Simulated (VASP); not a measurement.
Input of a VASP 6.6.1 run:

INCAR

```
PREC = Accurate ; ENCUT = 500
EDIFF = 1E-7 ; ISMEAR = -1
SIGMA = 0.15 ; LREAL = F
LASPH = T ; NELM = 120
ALGO = Normal ; ISIF = 3
LWAVE = F ; LCHARG = F
IBRION = 2 ; NSW = 80
EDIFFG = -0.01 ; PSTRESS = 10.0
GGA_COMPAT = F ; NELMIN = 4
```

Contents of KPOINTS:

```
regular mesh
0
Gamma
  4 4 4
```

File POSCAR:

```
Br
1.0
    4.5976400000      0.0000000000      0.0000000000
    0.0000000000      4.5976400000      0.0000000000
    0.0000000000      0.0000000000      4.5976400000
Br
3
Direct
    0.5000000000      0.0000000000      0.0000000000
    0.0000000000      0.5000000000      0.0000000000
    0.0000000000      0.0000000000      0.5000000000
```

Potentials or basis: VASP PAW LDA potentials, release 64 (Br).

Launch:

```console
$ cat potpaw_LDA.64/Br/POTCAR > POTCAR
$ mpirun -np 1 vasp_std > vasp.out
```

Task: Predict the band gap on the k mesh.

Result: Zero (an odd number of electrons rules out a gap without spin polarisation).

Task: Predict the relaxed volume.

Result: 27.46 Å³/atom.

Task: What does it give for the space group after relaxing (to 0.1 Å)?

Result: Pm-3m (No. 221).

Step by step:
```tsv
step	energy change (eV)	largest force (eV/Å)	pressure (GPa)	volume (Å³)
1	0.0000	0.0000	-3.54	97.19
2	-0.1626	0.0000	-0.15	84.85
3	-0.1570	0.0000	0.93	82.50
4	-0.1552	0.0000	1.08	82.22
5	-0.1564	0.0000	0.99	82.39
```

Caveat: the cell is relaxed towards a set pressure, so the run minimises the enthalpy, not the energy; the volume moved by over 15 % at a fixed basis, so the end points are rough; an odd number of electrons without spin polarisation forces a metal; a magnetic or distorted state may lie lower.

Timing: the LDA cell relaxation behind this (3 atoms in its input) took 27 s on one MPI rank of Intel Xeon Platinum 8375C (Ice Lake). The host was shared with other jobs, which can slow a run.
